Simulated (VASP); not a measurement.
Write the native input for VASP 6.6.1 that does the following.

```
Task                   : single point
Functional             : PBEsol
Potentials or basis    : VASP PAW PBE potentials, release 64 (Cu, Au)
Cutoff                 : 520 eV
k mesh                 : 18 × 18 × 14
Occupations            : gaussian, width 0.15 eV
Spin                   : no spin polarisation
Dipole correction      : no
Further INCAR settings : ALGO = Fast; EDIFF = 1e-06; NBANDS = 18
```

The structure of CuAu lies in POSCAR:

```
CuAu
1.0
    2.9120000000      0.0000000000      0.0000000000
    0.0000000000      2.9120000000      0.0000000000
    0.0000000000      0.0000000000      3.6700000000
Cu Au
1 1
Direct
    0.5000000000      0.5000000000      0.5000000000
    0.0000000000      0.0000000000      0.0000000000
```

This cell differs from its parent crystal: strain +0.0400 x Voigt [1, 1, 0, 0, 0, 0].

These files were run (other wordings do the same):

INCAR

```
SYSTEM = CuAu
PREC = Accurate
ENCUT = 520
EDIFF = 1E-6
ISMEAR = 0
SIGMA = 0.15
LREAL = .FALSE.
LASPH = .TRUE.
NELM = 80
ALGO = Fast
ISIF = 2
LWAVE = .FALSE.
LCHARG = .FALSE.
GGA = PS
NBANDS = 18
```

KPOINTS

```
regular mesh
0
G
  18 18 14
  0 0 0
```

Potentials or basis: VASP PAW PBE potentials, release 64 (Cu, Au).

The run is started by

```console
$ cat potpaw_PBE.64/Cu/POTCAR potpaw_PBE.64/Au/POTCAR > POTCAR
$ mpirun -np 1 vasp_std > vasp.out
```

Results of the run:

| Item | Value |
| --- | --- |
| Pressure | -12.3 GPa |
| Band gap on the k mesh | zero (bands 11 and 12 overlap by 6.78 eV) |

Caveat: the cell differs from its parent crystal (strain +0.0400 x Voigt [1, 1, 0, 0, 0, 0]); the cell stands under tension; the PAW data sets were made with another functional, which shifts forces and pressure a little; spin-orbit coupling is left out, which moves the levels of the heavy elements.

Wall time 3.5 min on 1 thread of AMD EPYC 9R14 (Zen 4), on a shared host, peak memory 0.32 GiB.
